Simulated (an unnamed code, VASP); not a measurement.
One calculation of AlNi, two programs

```xyz
2
Lattice="2.9102 0.0000 0.0000 0.0000 2.9102 0.0000 0.0000 0.0000 2.9102" Properties=species:S:1:pos:R:3 pbc="T T T"
Al    0.0000    0.0000    0.0000
Ni    1.4551    1.4551    1.4551
```

Alike in both runs: task relaxation of cell and atoms; functional PBE; k mesh 14 × 14 × 14; occupations gaussian, width 0.1 eV; no spin polarisation.

|  | VASP | unnamed code |
| --- | --- | --- |
| version | VASP 6.6.1 | unnamed code |
| potentials or method | VASP PAW PBE potentials, release 64 (Al, Ni), cutoff 600 eV | scalar-relativistic, plane waves, PAW |
| valence electrons in the cell | 13 | 21 |

|  | VASP | unnamed code | unnamed code less VASP |
| --- | --- | --- | --- |
| gap on the k mesh at the Fermi level, each at its own relaxed structure (eV) | none | none | - |
| relaxed volume (Å³/atom) | 12.11 | 12.11 | -0.001 |
| relaxed cell length with the largest relative difference (Å) | 2.893 | 2.893 | -0.0001 |

A gap of «none» marks a metal or a gap that the smearing closes. VASP's potentials hold 13 valence electrons a cell and the unnamed code's 21, so a difference there can come from the potentials and not from the codes.
